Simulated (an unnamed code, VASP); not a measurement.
# TaTiSi4: VASP beside the unnamed code

```
Ti Ta Si
1.0
     0.00000    4.16389    4.31771
     2.40649    0.00000    4.31771
     2.40649    4.16389    0.00000
Ti Ta Si
1 1 4
Direct
  0.75000 0.75000 0.75000
  0.50000 0.50000 0.50000
  0.09585 0.40415 0.09585
  0.40415 0.09585 0.40415
  0.16072 0.83928 0.16072
  0.83928 0.16072 0.83928
```

Alike in both runs: task single point; functional r2SCAN; k mesh 10 × 10 × 10; occupations gaussian, width 0.1 eV; no spin polarisation.

```csv
,VASP,unnamed code
version,VASP 6.6.1,unnamed code
potentials or method,"VASP PAW PBE potentials, release 64 (Ti_sv, Ta_pv, Si)","scalar-relativistic, plane waves, PAW"
plane-wave cutoff (eV),520,500
valence electrons in the cell,39,41
```

|  | VASP | unnamed code | unnamed code less VASP |
| --- | --- | --- | --- |
| gap on the k mesh at the Fermi level (eV) | none | none | - |
| pressure (GPa) | -2.5 | -2.8 | -0.28 |
| traceless stress, the component that is largest in VASP (GPa) | 0.77 | 0.73 | -0.043 |
| rms of the force components (eV/Å) | 0.028 | 0.023 | -0.0046 |

VASP's potentials were made for PBE, not for r2SCAN. Atom by atom the forces differ by 0.005 eV/Å (rms over components). A gap of «none» marks a metal or a gap that the smearing closes. VASP's potentials hold 39 valence electrons a cell and the unnamed code's 41, so a difference there can come from the potentials and not from the codes.

Spin-orbit coupling is off throughout.

How long it took:

|  | VASP | unnamed code |
| --- | --- | --- |
| wall time | not given | 93 s |
| run on | 1 core | 4 threads |
| processor | Intel Xeon 8259CL | Arm Neoverse V1 |
| launch command | `mpirun -np 1 vasp_std > vasp.out` | `dft run input.yaml --threads 4 --pin off --max-ram 8192MiB --backend cpu --events-out ev --progress --plain --runs-dir out` |

Each run was timed once on a host shared with other jobs, which can slow it. A time includes anything else that the run computed. The unnamed code was a development build. These times show the scale of the cost.
